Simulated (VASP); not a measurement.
Write the native input for VASP 6.6.1 that does the following.

```
Task                   : single point
Functional             : r2SCAN
Potentials or basis    : VASP PAW PBE potentials, release 64 (P, C, Si)
Cutoff                 : 520 eV
k mesh                 : 4 × 4 × 4, shifted
Occupations            : gaussian, width 0.2104 eV
Spin                   : no spin polarisation
Dipole correction      : no
Further INCAR settings : ALGO = Normal; EDIFF = 1e-06; NBANDS = 28
```

The system is SiP2C.

```
P C Si
1.0
     0.06767    5.57664   -0.04994
     5.56032    0.06767   -0.00811
     2.82115    2.86621   -4.96932
P C Si
4 2 2
Direct
  0.43689 0.42036 0.65967
  0.64203 0.08340 0.24316
  0.87026 0.90779 0.73704
  0.17898 0.59855 0.25689
  0.53542 0.52669 0.96365
  0.26494 0.74995 0.48856
  0.98939 0.99184 0.99098
  0.78818 0.23476 0.50930
```

One way to write it, as run:

POSCAR

```
SiP2C
1.0
    0.0676669400      5.5766396500     -0.0499378400
    5.5603245700      0.0676669400     -0.0081126000
    2.8211527000      2.8662124000     -4.9693158500
P C Si
4 2 2
Direct
    0.4368940000      0.4203600000      0.6596660000
    0.6420260000      0.0834020000      0.2431650000
    0.8702640000      0.9077940000      0.7370440000
    0.1789810000      0.5985550000      0.2568900000
    0.5354160000      0.5266890000      0.9636460000
    0.2649370000      0.7499480000      0.4885630000
    0.9893880000      0.9918360000      0.9909800000
    0.7881770000      0.2347620000      0.5093040000
```

INCAR.step1

```
  PREC = Accurate
  ENCUT = 520
  ISMEAR = 0
  SIGMA = 0.2104
  LREAL = F
  LASPH = T
  NELM = 100
  NBANDS = 28
  GGA = PE
  ALGO = Normal
  EDIFF = 1E-4
  LWAVE = T
  LCHARG = F
```

INCAR.step2

```
  PREC = Accurate
  ENCUT = 520
  EDIFF = 1E-6
  ISMEAR = 0
  SIGMA = 0.2104
  LREAL = F
  LASPH = T
  NELM = 100
  ALGO = Normal
  ISIF = 2
  LWAVE = F
  LCHARG = T
  METAGGA = R2SCAN
  LMIXTAU = T
  LELF = T
  LVHAR = T
  NBANDS = 28
  ISTART = 1
```

KPOINTS

```
Automatic mesh
0
Gamma
  4 4 4
  0.5 0.5 0.5
```

Potentials or basis: VASP PAW PBE potentials, release 64 (P, C, Si).

The run is started by

```console
$ cat potpaw_PBE.64/P/POTCAR potpaw_PBE.64/C/POTCAR potpaw_PBE.64/Si/POTCAR > POTCAR
$ cp INCAR.step1 INCAR
$ mpirun -np 1 vasp_std > vasp.out
$ cp INCAR.step2 INCAR
$ mpirun -np 1 vasp_std > vasp.out
```

Results of the run:

```
Pressure               : -9.5 GPa
Largest force          : 5.763 eV/Å
Band gap on the k mesh : zero (bands 18 and 19 overlap by 0.21 eV)
```

Caveat: the cell stands under tension; the PAW data sets were made with another functional, which shifts forces and pressure a little.

Wall time 13 min on 1 thread of Intel(R) Xeon(R) Platinum 8375C CPU @ 2.90GHz (Ice Lake) (shared host), peak memory 0.35 GiB.
